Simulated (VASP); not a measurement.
# TaAl14N16 (a cell with a defect) in VASP: settings compared, part 2 of 2

VASP 6.6.1. Earlier steps stand in the parts before.

**4. Single point, PBE**

Input file INCAR:

```
SYSTEM = TaAl14N16
PREC     = Accurate       ! precision mode
ENCUT    = 520            ! plane-wave cutoff, eV
EDIFF    = 1E-6           ! SCF threshold, eV
ISMEAR   = -1             ! smearing method
SIGMA    = 0.01           ! smearing width, eV
LREAL    = Auto         
LASPH    = .TRUE.         ! aspherical terms in the spheres
NELM     = 120            ! most SCF steps
ALGO     = Normal         ! electronic algorithm
ISIF     = 2              ! what is computed and relaxed
LWAVE    = .FALSE.        ! write WAVECAR
LCHARG   = .FALSE.        ! write CHGCAR
GGA      = PE             ! functional
NBANDS   = 88             ! bands
NELECT   = 134.0        
GGA_COMPAT= .FALSE.
```

Input file KPOINTS:

```
Automatic mesh
0
G
  1 1 1
  0 0 0
```

Input file POSCAR:

```
TaAl14N16
1.0
    6.2595139100      0.0000000600      0.0000000000
   -3.1297570100      5.4208980300      0.0000000000
    0.0000000000      0.0000000000     10.0348065900
Ta N Al
1 16 14
Direct
    0.3063898785      0.1982938944      0.2777555277
    0.3567073462      0.1413808145      0.4553575556
    0.1381125623      0.3569607805      0.1764681745
    0.3321966337      0.1632402925      0.9462988564
    0.1668472354      0.3304089064      0.7580065377
    0.3617088562      0.6669682695      0.4203089479
    0.1578710017      0.8568277737      0.1991599920
    0.3348131178      0.6847970501      0.9492087281
    0.1713407155      0.8241497931      0.6907918890
    0.8274130962      0.1463358923      0.4270350367
    0.6407464865      0.3460906203      0.2024656860
    0.8105270162      0.1662659852      0.9463991074
    0.6720313272      0.3306005665      0.6910343451
    0.8483113952      0.6595748397      0.4485054056
    0.6685435317      0.8407079297      0.1840810765
    0.8295686745      0.6691684533      0.9403276401
    0.6685118408      0.8315467170      0.6895877801
    0.3354948759      0.1618818460      0.7460266357
    0.1576881049      0.3370133473      0.9674591048
    0.3332026710      0.6826551541      0.2409070846
    0.1845736522      0.8023358796      0.4981613701
    0.3381760259      0.6668011388      0.7547177848
    0.1618254210      0.8407232464      0.9991516937
    0.8171624345      0.1709629928      0.2474547942
    0.6949085978      0.3221547332      0.5002093419
    0.8304727268      0.1628578780      0.7530253754
    0.6546345097      0.3367759273      0.9991701295
    0.8257249631      0.6808620878      0.2583523635
    0.6754996945      0.8300646746      0.4928104947
    0.8362602478      0.6642508178      0.7431210490
    0.6635226981      0.8397874181      0.9977085169
```

Run with:

```bash
$ cat potpaw_PBE.64/Ta_pv/POTCAR potpaw_PBE.64/N/POTCAR potpaw_PBE.64/Al/POTCAR > POTCAR
$ mpirun -np 1 vasp_gam > vasp.out
```

It took 66 s on 1 thread of Intel Xeon 8481C, shared host; peak memory 0.42 GiB.

Results (log left out):

```yaml
Free_energy: -219.8560 eV
Largest_force: 1.502 eV/Å
```

Forces on the atoms (eV/Å):
```
Ta   0.624 -0.870 -1.053
N   -0.297  0.158  0.005
N   -0.104  0.137  0.069
N    0.000  0.038  0.067
N   -0.023  0.027  0.041
N   -0.295  0.467  0.291
N    0.051  0.230  0.134
N    0.005  0.023 -0.041
N   -0.034  0.068  0.011
N   -0.340 -0.049  0.180
N    0.308  0.009 -0.234
N    0.055 -0.047 -0.014
N   -0.049 -0.004  0.025
N   -0.074  0.003 -0.021
N    0.056 -0.097  0.028
N    0.076 -0.012  0.066
N    0.029 -0.009  0.083
Al  -0.037  0.017 -0.017
Al  -0.005  0.050 -0.059
Al   0.100 -0.085  0.443
Al  -0.031  0.048 -0.015
Al  -0.005  0.024 -0.067
Al   0.067  0.001 -0.073
Al   0.173 -0.065  0.179
Al  -0.187  0.023  0.012
Al   0.005 -0.016 -0.046
Al   0.114 -0.011 -0.125
Al  -0.017 -0.031  0.122
Al  -0.179 -0.018  0.011
Al   0.005  0.017 -0.016
Al   0.010 -0.030  0.016
```

Levels at points of the mesh, in eV from the Fermi level:
| k point | band 64 | band 65 | band 66 | band 67 | band 68 | band 69 | band 70 | band 71 |
| --- | --- | --- | --- | --- | --- | --- | --- | --- |
| (0.00, 0.00, 0.00) | -2.07 | -1.67 | -0.91 | -0.29 | 0.91 | 1.64 | 1.94 | 2.34 |

Caveat: the k points lie up to 1.16 Å⁻¹ apart, too coarse for converged energies, forces and pressures; the cell carries a net charge on a neutralising background, which shifts energy and pressure; the cell is charged against a uniform background, so pressure and absolute levels hang on convention; spin-orbit coupling is left out, which moves the levels of the heavy elements.

**5. Single point, PBE0**

Input file POSCAR:

```
TaAl14N16
1.0
    6.2595139100      0.0000000600      0.0000000000
   -3.1297570100      5.4208980300      0.0000000000
    0.0000000000      0.0000000000     10.0348065900
Ta N Al
1 16 14
Direct
    0.1716354800      0.3287867000      0.4403031900
    0.3439397000      0.1564955600      0.4644856700
    0.1553600200      0.3450608800      0.2395108400
    0.3325349100      0.1678910700      0.9364813600
    0.1652321300      0.3351871900      0.6855277700
    0.3500967800      0.6919038700      0.4419471200
    0.1506964800      0.8153124500      0.1806379300
    0.3328669900      0.6620220400      0.9432347000
    0.1655007400      0.8287515800      0.6951924300
    0.8085170800      0.1503340900      0.4419466200
    0.6851104000      0.3497314500      0.1806388000
    0.8384027500      0.1675601600      0.9432366200
    0.6716778000      0.3349305600      0.6951951500
    0.8346419300      0.6657981600      0.4436465500
    0.6634982200      0.8369263200      0.1894357700
    0.8307236900      0.6697060700      0.9383771700
    0.6669143000      0.8335161400      0.6945177000
    0.3314246500      0.1690016900      0.7431629600
    0.1699655600      0.3304597500      1.0029790300
    0.3332877900      0.6924224100      0.2409032500
    0.1616291400      0.8287112600      0.5039352700
    0.3297963300      0.6598472100      0.7500094800
    0.1644556000      0.8350312300      1.0008466700
    0.8079998400      0.1671360600      0.2409034900
    0.6717214100      0.3388084900      0.5039367700
    0.8405764500      0.1706298800      0.7500109300
    0.6653960400      0.3359726500      1.0008477800
    0.8352329900      0.6651981600      0.2388677000
    0.6716342700      0.8287959200      0.5057451000
    0.8340296800      0.6664014700      0.7523819300
    0.6669983200      0.8334265600      0.9973594500
```

Input file INCAR.step1:

```
SYSTEM = TaAl14N16
ALGO = Normal ; EDIFF = 1E-5
ENCUT = 520 ; GGA = PE
GGA_COMPAT = .False. ; ISIF = 2
ISMEAR = -1 ; LASPH = .True.
LCHARG = .False. ; LREAL = Auto
LWAVE = .True. ; NBANDS = 88
NELECT = 134.0 ; NELM = 120
PREC = Accurate ; SIGMA = 0.01
```

Input file INCAR.step2:

```
SYSTEM = TaAl14N16
AEXX = 0.25 ; ALGO = Normal
EDIFF = 1E-6 ; ENCUT = 520
GGA = PE ; GGA_COMPAT = .False.
ISIF = 2 ; ISMEAR = -1
ISTART = 1 ; LASPH = .True.
LCHARG = .False. ; LHFCALC = .True.
LREAL = Auto ; LWAVE = .False.
NBANDS = 88 ; NELECT = 134.0
NELM = 120 ; PREC = Accurate
PRECFOCK = Fast ; SIGMA = 0.01
```

Input file KPOINTS:

```
k-points
0
Gamma
  1 1 1
  0 0 0
```

Run with:

```bash
$ cat potpaw_PBE.64/Ta_pv/POTCAR potpaw_PBE.64/N/POTCAR potpaw_PBE.64/Al/POTCAR > POTCAR
$ cp INCAR.step1 INCAR
$ mpirun -np 1 vasp_gam > vasp.out
$ cp INCAR.step2 INCAR
$ mpirun -np 1 vasp_gam > vasp.out
```

Wall time 3.1 min (1 thread of Intel Xeon 8481C, shared host); peak memory 0.49 GiB.

The run converged. Its results:

* Free energy: -279.1918 eV
* Largest force: 0.299 eV/Å

Forces in eV/Å, atoms in the order of the input:
```
Ta   0.140 -0.081 -0.200
N   -0.255  0.147  0.049
N   -0.187  0.108  0.185
N   -0.045  0.026 -0.008
N   -0.018  0.011  0.077
N   -0.001 -0.209  0.055
N    0.034 -0.187 -0.095
N    0.026 -0.030 -0.028
N   -0.025 -0.024 -0.042
N    0.181  0.104  0.055
N    0.179  0.063 -0.095
N    0.039 -0.007 -0.028
N    0.008  0.034 -0.042
N    0.000  0.000  0.122
N   -0.030  0.018 -0.037
N   -0.013  0.008 -0.079
N    0.029 -0.017 -0.043
Al   0.010 -0.007  0.043
Al   0.014 -0.008 -0.091
Al  -0.081 -0.010 -0.053
Al   0.036  0.057  0.009
Al  -0.010  0.010  0.019
Al  -0.008 -0.014  0.142
Al  -0.032  0.076 -0.053
Al  -0.030 -0.059  0.008
Al  -0.014  0.003  0.020
Al   0.008  0.014  0.142
Al   0.074 -0.043 -0.125
Al  -0.044  0.026 -0.016
Al   0.011 -0.007  0.059
Al   0.006 -0.003  0.051
```

Levels at points of the mesh, in eV from the Fermi level:
| k point | band 64 | band 65 | band 66 | band 67 | band 68 | band 69 | band 70 | band 71 |
| --- | --- | --- | --- | --- | --- | --- | --- | --- |
| (0.00, 0.00, 0.00) | -2.54 | -1.87 | -1.33 | -0.31 | 3.29 | 3.40 | 3.68 | 4.31 |

Caveat: the k points lie up to 1.16 Å⁻¹ apart, too coarse for converged energies, forces and pressures; the cell carries a net charge on a neutralising background, which shifts energy and pressure; the cell is charged against a uniform background, so pressure and absolute levels hang on convention; the PAW data sets were made with another functional, which shifts forces and pressure a little; spin-orbit coupling is left out, which moves the levels of the heavy elements.
